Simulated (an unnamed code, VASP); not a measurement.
**Two plane-wave programs on Ca2C**

Contents of POSCAR:

```
Ca2C
1.0
    0.0000000000      3.1285803954      3.1285803954
    3.1285803954      0.0000000000      3.1285803954
    3.1285803954      3.1285803954      0.0000000000
C Ca
1 2
Direct
    0.0000000000      0.0000000000      0.0000000000
    0.2500000000      0.2500000000      0.2500000000
    0.7500000000      0.7500000000      0.7500000000
```

Contents of INCAR.step1:

```
  PREC = Accurate
  ENCUT = 520
  ISMEAR = 0
  SIGMA = 0.01
  LREAL = F
  LASPH = T
  NELM = 80
  NBANDS = 19
  GGA = PE
  ALGO = Normal
  EDIFF = 1E-4
  LWAVE = T
  LCHARG = F
```

INCAR.step2

```
  PREC = Accurate
  ENCUT = 520
  EDIFF = 1E-7
  ISMEAR = 0
  SIGMA = 0.01
  LREAL = F
  LASPH = T
  NELM = 80
  ALGO = Normal
  ISIF = 2
  LWAVE = F
  LCHARG = F
  METAGGA = R2SCAN
  LMIXTAU = T
  NBANDS = 19
  ISTART = 1
```

File KPOINTS:

```
regular mesh
0
Gamma
  8 8 8
```

Input for the unnamed code:

```yaml
crystal:
  lattice:
    - [0.0, 3.1285803954, 3.1285803954]
    - [3.1285803954, 0.0, 3.1285803954]
    - [3.1285803954, 3.1285803954, 0.0]
  atoms:
    - { symbol: C, position: [0.0, 0.0, 0.0] }
    - { symbol: Ca, position: [0.25, 0.25, 0.25] }
    - { symbol: Ca, position: [0.75, 0.75, 0.75] }
kpoints:
  mp_grid: { grid: [8, 8, 8] }
  band_path:
    path:
      - [0.0, 0.0, 0.0]
      - [0.5, 0.0, 0.5]
      - [0.625, 0.25, 0.625]
      - [0.375, 0.375, 0.75]
      - [0.5, 0.5, 0.5]
      - [0.5, 0.25, 0.75]
      - [0.0, 0.5, 0.5]
    npoints: 1
hamiltonian:
  xc: r2scan
scf:
  occupations: { method: fixed }
  n_extra_bands: 4
output:
  forces: true
  stress: true
  eigenvalues: true
```

Alike in both runs: task single point; functional r2SCAN; k mesh 8 × 8 × 8; no spin polarisation.

|  | VASP | unnamed code |
| --- | --- | --- |
| version | VASP 6.6.1 | unnamed code |
| potentials or method | VASP PAW PBE potentials, release 64 (C, Ca_sv) | plane waves, PAW |
| plane-wave cutoff (eV) | 520 | 500 |
| occupations | gaussian, width 0.01 eV | fixed |
| valence electrons in the cell | 24 | 24 |

|  | VASP | unnamed code | unnamed code less VASP |
| --- | --- | --- | --- |
| gap on the k mesh at the Fermi level (eV) | 0.40 | 0.41 | +0.013 |
| pressure (GPa) | 0.4 | 0.0 | -0.41 |

VASP's potentials were made for PBE, not for r2SCAN.

Run times:

- unnamed code: 6.5 s of wall time on 2 threads of an Arm Neoverse N1, started by `dft run input.yaml --threads 2 --pin off --max-ram 2211MiB --backend cpu --events-out ev --progress --plain --runs-dir out`.

Each run was timed once on a host shared with other jobs, which can slow it. A time includes anything else that the run computed. The unnamed code was a development build.
